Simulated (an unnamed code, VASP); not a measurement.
## Two plane-wave programs on RbAgBr2

```
Rb Ag Br
1.0
     2.25023    1.29917    7.37597
    -2.25023    1.29917    7.37597
     0.00000   -2.59834    7.37597
Rb Ag Br
1 1 2
Direct
  0.00000 0.00000 0.00000
  0.50000 0.50000 0.50000
  0.23340 0.23340 0.23340
  0.76660 0.76660 0.76660
```

Alike in both runs: task single point; functional PBE; k mesh 6 × 6 × 6; no spin polarisation.

|  | VASP | unnamed code |
| --- | --- | --- |
| version | VASP 6.6.1 | unnamed code |
| potentials or method | VASP PAW PBE potentials, release 64 (Rb_sv, Ag, Br) | plane waves, PAW |
| plane-wave cutoff (eV) | 520 | 420 |
| occupations | gaussian, width 0.01 eV | fixed |
| valence electrons in the cell | 34 | 42 |

|  | VASP | unnamed code | unnamed code less VASP |
| --- | --- | --- | --- |
| gap on the k mesh at the Fermi level (eV) | 2.16 | 2.16 | +0.003 |
| pressure (GPa) | 0.0 | 0.0 | 0.00 |
| traceless stress, the component that is largest in VASP (GPa) | -0.05 | -0.06 | -0.006 |
| rms of the force components (eV/Å) | 0.003 | 0.001 | -0.0025 |

Atom by atom the forces differ by 0.002 eV/Å (rms over components). VASP's potentials hold 34 valence electrons a cell and the unnamed code's 42, so a difference there can come from the potentials and not from the codes.

Time and hardware:

|  | VASP | unnamed code |
| --- | --- | --- |
| wall time | not given | 3.2 s |
| run on | 1 core | 2 threads |
| processor | virtual AMD Turin | Arm Neoverse V1 |
| launch command | `mpirun -np 1 vasp_std > vasp.out` | `dft run input.yaml --threads 2 --pin off --max-ram 2764MiB --backend cpu --events-out ev --progress --plain --runs-dir out` |

Each time is that of a single run on a host shared with other jobs, which can slow it. A run may also have computed things that aren't shown. The unnamed code was a development build. These times show the scale of the cost.
